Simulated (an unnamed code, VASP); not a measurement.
## TlZn6 in VASP and in the unnamed code

File INCAR:

```
PREC = Accurate ; ENCUT = 500
EDIFF = 1E-6 ; ISMEAR = 0
SIGMA = 0.1 ; LREAL = F
LASPH = T ; NELM = 120
ALGO = Normal ; ISIF = 2
LWAVE = F ; LCHARG = F
GGA = PE ; NBANDS = 52
GGA_COMPAT = F
```

Contents of KPOINTS:

```
regular mesh
0
Gamma
  4 4 4
```

POSCAR

```
TlZn6
1.0
    4.8371991900      0.0000000000      0.0000000000
    0.0000000000      4.8371991900      0.0000000000
    0.0000000000      0.0000000000      4.8371991900
Zn Tl
6 1
Direct
    0.2070000000      0.5000000000      0.5000000000
    0.5000000000      0.2070000000      0.5000000000
    0.7930000000      0.5000000000      0.5000000000
    0.5000000000      0.7930000000      0.5000000000
    0.5000000000      0.5000000000      0.2070000000
    0.5000000000      0.5000000000      0.7930000000
    0.0000000000      0.0000000000      0.0000000000
```

Input for the unnamed code:

```yaml
crystal:
  lattice:
    - [4.83719919, 0.0, 0.0]
    - [0.0, 4.83719919, 0.0]
    - [0.0, 0.0, 4.83719919]
  atoms:
    - { symbol: Zn, position: [0.207, 0.5, 0.5] }
    - { symbol: Zn, position: [0.5, 0.207, 0.5] }
    - { symbol: Zn, position: [0.793, 0.5, 0.5] }
    - { symbol: Zn, position: [0.5, 0.793, 0.5] }
    - { symbol: Zn, position: [0.5, 0.5, 0.207] }
    - { symbol: Zn, position: [0.5, 0.5, 0.793] }
    - { symbol: Tl, position: [0.0, 0.0, 0.0] }
basis:
  ecutwfc: 420
kpoints:
  mp_grid: { grid: [4, 4, 4] }
hamiltonian:
  xc: pbe
scf:
  occupations: { method: gaussian, width: 0.1 }
  lower_state_search: "off"
output:
  forces: true
  stress: true
  eigenvalues: true
```

Change from the starting cell: species swapped into the NdB6 type (Pm-3m, No. 221).

Alike in both runs: task single point; functional PBE; k mesh 4 × 4 × 4; occupations gaussian, width 0.1 eV; no spin polarisation.

|  | VASP | unnamed code |
| --- | --- | --- |
| version | VASP 6.6.1 | unnamed code |
| potentials or method | VASP PAW PBE potentials, release 64 (Zn, Tl_d), cutoff 500 eV | scalar-relativistic, plane waves, PAW |
| valence electrons in the cell | 85 | 85 |

```csv
,VASP,unnamed code,unnamed code less VASP
gap on the k mesh at the Fermi level (eV),none,none,-
rms of the force components (eV/Å),6.159,5.854,-0.3048
```

Atom by atom the forces differ by 0.305 eV/Å (rms over components). A gap of «none» marks a metal or a gap that the smearing closes. The functional is the same, so the differences come from potentials, cutoffs and numerics.

Neither program's run includes spin-orbit coupling.

Cost of the runs:

|  | VASP | unnamed code |
| --- | --- | --- |
| wall time | not given | 2.6 s |
| run on | 1 core | 1 thread |
| processor | Intel Xeon Platinum 8559C (Emerald Rapids) | Intel Xeon 6975P-C (Granite Rapids) |
| launch command | `mpirun -np 1 vasp_std > vasp.out` | `dft run input.yaml --threads 1 --pin off --max-ram 2048MiB --backend cpu --events-out ev --progress --plain --runs-dir out` |

Each run was timed once on a host shared with other jobs, which can slow it. A time includes anything else that the run computed. The unnamed code was a development build.
